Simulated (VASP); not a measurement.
# ZnSe (F-43m) in VASP: relaxation of cell and atoms with PBE

Aim: the relaxation of cell and atoms of ZnSe with PBE.

All numbers are computed with VASP 6.6.1; they aren't measurements. Logs are shortened: lines on timing, memory, paths and dates and some standing lists are left out, and cuts for length are marked.

## 1. The cell of the first run

The structure is cubic, space group F-43m (No. 216). Conventional cell: a = 5.668 Å, b = 5.668 Å, c = 5.668 Å, α = 90.00°, β = 90.00°, γ = 90.00°. Within 3.2 Å of Zn (site symmetry -43m) lie 4 Se at 2.45 Å. Within 3.2 Å of Se (site symmetry -43m) lie 4 Zn at 2.45 Å.

## 2. Relaxation of cell and atoms, PBE

Input file INCAR:

```
PREC = Accurate
ENCUT = 500
EDIFF = 1E-7
ISMEAR = 0
SIGMA = 0.02
LREAL = False
LASPH = True
NELM = 120
ALGO = Normal
ISIF = 3
LWAVE = False
LCHARG = False
GGA = PE
IBRION = 2
NSW = 100
EDIFFG = -0.002
GGA_COMPAT = False
NELMIN = 4
```

Input file KPOINTS:

```
regular mesh
0
Gamma
  8 8 8
```

Input file POSCAR:

```
ZnSe
1.0
    0.0000000000      2.8338000000      2.8338000000
    2.8338000000      0.0000000000      2.8338000000
    2.8338000000      2.8338000000      0.0000000000
Zn Se
1 1
Direct
    0.0000000000      0.0000000000      0.0000000000
    0.2500000000      0.2500000000      0.2500000000
```

Potentials or basis: VASP PAW PBE potentials, release 64 (Zn, Se).

Command:

```sh
cat potpaw_PBE.64/Zn/POTCAR potpaw_PBE.64/Se/POTCAR > POTCAR
mpirun -np 1 vasp_std > vasp.out
```

OUTCAR:

```text
PREC = Accurate
   ENCUT = 500
   EDIFF = 1E-7
   ISMEAR = 0
   LREAL = False
   LASPH = True
   NELM = 120
   ISIF = 3
   GGA = PE
   IBRION = 2
   NSW = 100
   EDIFFG = -0.002
   NELMIN = 4

 ion  position               nearest neighbor table
   1  0.000  0.000  0.000-   2 2.45   2 2.45   2 2.45   2 2.45
   2  0.250  0.250  0.250-   1 2.45   1 2.45   1 2.45   1 2.45

  LATTYP: Found a face centered cubic cell.
 ALAT       =     5.6676000000

  Lattice vectors:

 A1 = (   0.0000000000,   2.8338000000,   2.8338000000)
 A2 = (   2.8338000000,   0.0000000000,   2.8338000000)
 A3 = (   2.8338000000,   2.8338000000,   0.0000000000)

Analysis of symmetry for initial positions (statically):
=====================================================================
 Subroutine PRICEL returns:
 Original cell was already a primitive cell.

 Routine SETGRP: Setting up the symmetry group for a
 face centered cubic supercell.

 Subroutine GETGRP returns: Found 24 space group operations
 (whereof 24 operations were pure point group operations)
 out of a pool of 48 trial point group operations.

The static configuration has the point symmetry T_d .

Analysis of symmetry for dynamics (positions and initial velocities):
=====================================================================
 Subroutine PRICEL returns:
 Original cell was already a primitive cell.

 Routine SETGRP: Setting up the symmetry group for a
 face centered cubic supercell.

 Subroutine GETGRP returns: Found 24 space group operations
 (whereof 24 operations were pure point group operations)
 out of a pool of 48 trial point group operations.

The dynamic configuration has the point symmetry T_d .

 Subroutine INISYM returns: Found 24 space group operations
 (whereof 24 operations are pure point group operations),
 and found     1 'primitive' translations

----------------------------------------------------------------------------------------

                                     Primitive cell

  volume of cell :      45.5132

  direct lattice vectors                    reciprocal lattice vectors
     0.000000000  2.833800000  2.833800000    -0.176441527  0.176441527  0.176441527
     2.833800000  0.000000000  2.833800000     0.176441527 -0.176441527  0.176441527
     2.833800000  2.833800000  0.000000000     0.176441527  0.176441527 -0.176441527

  length of vectors
     4.007598393  4.007598393  4.007598393     0.305605690  0.305605690  0.305605690

  position of ions in fractional coordinates (direct lattice)
     0.000000000  0.000000000  0.000000000
     0.250000000  0.250000000  0.250000000

  ion indices of the primitive-cell ions
   primitive index   ion index
                 1           1
                 2           2

----------------------------------------------------------------------------------------

 KPOINTS: regular mesh

Automatic generation of k-mesh.
 Grid dimensions read from file:
 generate k-points for:    8    8    8

 Generating k-lattice:

  Cartesian coordinates                     Fractional coordinates (reciprocal lattice)
    -0.022055191  0.022055191  0.022055191     0.125000000  0.000000000  0.000000000
     0.022055191 -0.022055191  0.022055191     0.000000000  0.125000000  0.000000000
     0.022055191  0.022055191 -0.022055191     0.000000000  0.000000000  0.125000000

  Length of vectors
     0.038200711  0.038200711  0.038200711

  Shift w.r.t. Gamma in fractional coordinates (k-lattice)
     0.000000000  0.000000000  0.000000000

 Subroutine IBZKPT returns following result:
 ===========================================

 Found     29 irreducible k-points:

 Following reciprocal coordinates:
            Coordinates               Weight
  0.000000  0.000000  0.000000      1.000000
  0.125000  0.000000  0.000000      8.000000
  0.250000  0.000000  0.000000      8.000000
  0.375000  0.000000  0.000000      8.000000
  0.500000  0.000000  0.000000      4.000000
  0.125000  0.125000  0.000000      6.000000
[... 16 lines left out ...]
  0.500000  0.250000  0.125000     48.000000
 -0.375000  0.250000  0.125000     24.000000
 [... further k-points ...]
   k-points           NKPTS =     29   k-points in BZ     NKDIM =     29   number of bands    NBANDS=     13
   number of dos      NEDOS =    301   number of ions     NIONS =      2
   total plane-waves  NPLWV =  27000
   dimension x,y,z NGX =    30 NGY =   30 NGZ =   30
   dimension x,y,z NGXF=    60 NGYF=   60 NGZF=   60
   ions per type =               1   1
   NGX,Y,Z   is equivalent  to a cutoff of  12.44, 12.44, 12.44 a.u.
   NGXF,Y,Z  is equivalent  to a cutoff of  24.89, 24.89, 24.89 a.u.
 SYSTEM =  unknown system
   PREC   = accura    normal or accurate (medium, high low for compatibility)
   ISTART =      0    job   : 0-new  1-cont  2-samecut
   ICHARG =      2    charge: 1-file 2-atom 10-const
   ISPIN  =      1    spin polarized calculation?
   LNONCOLLINEAR =      F non collinear calculations
   LSORBIT =      F    spin-orbit coupling
   LASPH  =      T    aspherical Exc in radial PAW
   ENCUT  =  500.0 eV  36.75 Ry    6.06 a.u.   7.31  7.31  7.31*2*pi/ulx,y,z
   NELM   =    120;   NELMIN=  4; NELMDL= -5     # of ELM steps
   EDIFF  = 0.1E-06   stopping-criterion for ELM
   LREAL  =      F    real-space projection
   EDIFFG = -.2E-02   stopping-criterion for IOM
   NSW    =    100    number of steps for IOM
   IBRION =      2    ionic relax: 0-MD 1-quasi-New 2-CG
   NFREE  =      1    steps in history (QN), initial steepest desc. (CG)
   ISIF   =      3    stress and relaxation
   ISYM   =      2    0-nonsym 1-usesym 2-fastsym
   POTIM  = 0.5000    time-step for ionic-motion
   TEBEG  =    0.0;   TEEND  =   0.0 temperature during run
   PSTRESS=    0.0 pullay stress
   NELECT =      18.0000    total number of electrons
   NUPDOWN=      -1.0000    fix difference up-down
   EMIN   =  10.00;   EMAX   =-10.00  energy-range for DOS
   EFERMI =   0.00;   METHOD = LEGACY
   ISMEAR =     0;   SIGMA  =   0.02  broadening in eV -4-tet -1-fermi 0-gaus
   EFERMI_NEDOS =   21; number of points for ismear=-14 and -15
   IALGO  =     38    algorithm
   IMIX   =      4    mixing-type and parameters
     AMIX     =   0.40;   BMIX     =  1.00
     AMIX_MAG =   1.60;   BMIX_MAG =  1.00
  volume/ion in A,a.u.               =      22.76       153.57
  Fermi-wavevector in a.u.,A,eV,Ry     =   1.201673  2.270834 19.647073  1.444019
  Thomas-Fermi vector in A             =   2.337476
   LORBIT       =      0    0 simple, 1 ext, 2 COOP (PROOUT), +10 PAW based schemes
   GGA     = PE    functional components
   LHFCALC =     F    Hartree Fock is set to
   AEXX    =    0.0000 exact exchange contribution
   IVDW    =     0    specifies the selected vdW correction
   LEPSILON=     F    determine dielectric tensor
   LRPA    =     F    only Hartree local field effects (RPA)
 conjugate gradient relaxation of ions
 non-spin polarized calculation
 Gauss-broadening in eV      SIGMA  =   0.02
  energy-cutoff  :      500.00
  volume of cell :       45.51
 maximum number of plane-waves:      1174
 NGX is ok and might be reduce to    30

--------------------------------------- Ionic step        1  -------------------------------------------

 number of electron      18.0000012 magnetization

 Free energy of the ion-electron system (eV)
  ---------------------------------------------------
  ext. energy  EPLUGINS =         0.00000000
  ---------------------------------------------------
  free energy    TOTEN  =        -6.02000312 eV

  energy without entropy =       -6.02000312  energy(sigma->0) =       -6.02000312

------------------------ aborting loop because EDIFF is reached ----------------------------------------

  FORCE on cell =-STRESS in cart. coord.  units (eV):
  Direction    XX          YY          ZZ          XY          YZ          ZX
  --------------------------------------------------------------------------------------
  -------------------------------------------------------------------------------------
  Total        0.6677599      0.6677599      0.6677599      0.0000000      0.0000000     -0.0000000
  in kB       23.5067893     23.5067893     23.5067893      0.0000000      0.0000000     -0.0000000
  external PRESSURE =      23.5067893 kB  Pullay stress =       0.0000000 kB
[... 57 lines left out ...]
  energy  without entropy=       -6.0313828780  energy(sigma->0) =       -6.03138288

--------------------------------------- Ionic step        3  -------------------------------------------

 number of electron      18.0000016 magnetization

 Free energy of the ion-electron system (eV)
  ---------------------------------------------------
  ext. energy  EPLUGINS =         0.00000000
  ---------------------------------------------------
  free energy    TOTEN  =        -6.03227850 eV

  energy without entropy =       -6.03227850  energy(sigma->0) =       -6.03227850

 E-fermi :   1.4373     XC(G=0):  -9.1513

 val. band max:        1.2989400965   @ k =   0.0000   0.0000   0.0000
 cond. band min:       2.4401461194   @ k =   0.0000   0.0000   0.0000
 fundamental gap:      1.1412060228
 Fermi energy:         1.4372831256

 k-point     1 :       0.0000    0.0000    0.0000
  band No.  band energies     occupation
      1     -11.7269      2.00000
      2      -5.1178      2.00000
      3      -5.1178      2.00000
      4      -5.1178      2.00000
      5      -4.7812      2.00000
      6      -4.7812      2.00000
      7       1.2989      2.00000
      8       1.2989      2.00000
      9       1.2989      2.00000
     10       2.4401      0.00000
     11       7.1091      0.00000
     12       7.1091      0.00000
     13       7.1091      0.00000
[... 353 lines left out ...]
 k-point    24 :      -0.3750    0.2500    0.1250
  band No.  band energies     occupation
      1     -10.8794      2.00000
      2      -5.0200      2.00000
      3      -4.9884      2.00000
      4      -4.8077      2.00000
      5      -4.7742      2.00000
      6      -4.5890      2.00000
      7      -3.3874      2.00000
      8      -0.9833      2.00000
      9      -0.0740      2.00000
     10       5.4150      0.00000
     11       6.8753      0.00000
     12       8.6111      0.00000
     13       9.8479      0.00000

 [... further k-points ...]

------------------------ aborting loop because EDIFF is reached ----------------------------------------

  FORCE on cell =-STRESS in cart. coord.  units (eV):
  Direction    XX          YY          ZZ          XY          YZ          ZX
  --------------------------------------------------------------------------------------
  -------------------------------------------------------------------------------------
  Total        0.0032781      0.0032781      0.0032781     -0.0000000      0.0000000     -0.0000000
  in kB        0.1111497      0.1111497      0.1111497     -0.0000000      0.0000000     -0.0000000
  external PRESSURE =       0.1111497 kB  Pullay stress =       0.0000000 kB
[... 17 lines left out ...]
  FREE ENERGIE OF THE ION-ELECTRON SYSTEM (eV)
  ---------------------------------------------------
  free  energy   TOTEN  =        -6.0322785033 eV

  energy  without entropy=       -6.0322785033  energy(sigma->0) =       -6.03227850

 reached required accuracy - stopping structural energy minimisation
```

It took 54 s on 1 thread of Intel Xeon 8481C, shared host; peak memory 0.18 GiB.

Results:

* Free energy: -6.0323 eV
* Relaxed volume: 23.63 Å³/atom
* Relaxed cell: a = 4.058 Å, b = 4.058 Å, c = 4.058 Å, α = 60.00°, β = 60.00°, γ = 60.00°
* Space group after relaxing (to 0.1 Å): F-43m (No. 216)
* Energy gained by relaxing: 6.1 meV/atom
* Ionic steps: 3
* Pressure after relaxing: 0.0 GPa
* Band gap on the k mesh: 1.14 eV

Step by step:
| step | energy change (eV) | largest force (eV/Å) | pressure (GPa) | volume (Å³) |
| --- | --- | --- | --- | --- |
| 1 | 0.0000 | 0.0000 | 2.35 | 45.51 |
| 2 | -0.0114 | 0.0000 | -0.57 | 47.75 |
| 3 | -0.0123 | 0.0000 | 0.01 | 47.25 |

Final structure:
```yaml
crystal:
  lattice:
    - [0.00000, 2.86943, 2.86943]
    - [2.86943, 0.00000, 2.86943]
    - [2.86943, 2.86943, 0.00000]
  atoms:
    - { symbol: Zn, position: [0.00000, 0.00000, 0.00000] }
    - { symbol: Se, position: [0.25000, 0.25000, 0.25000] }
```

Levels at points of the mesh, in eV from the valence-band top:
```
           k point  band 5  band 6  band 7  band 8  band 9  band 10  band 11  band 12  band 13
(0.00, 0.00, 0.00)   -6.08   -6.08    0.00    0.00    0.00     1.14     5.81     5.81     5.81
(0.50, 0.00, 0.00)   -6.06   -5.93   -4.99   -0.81   -0.81     2.48     6.39     6.39     8.47
(0.50, 0.50, 0.00)   -6.04   -5.91   -4.59   -2.05   -2.05     3.07     3.46    10.47    10.99
```
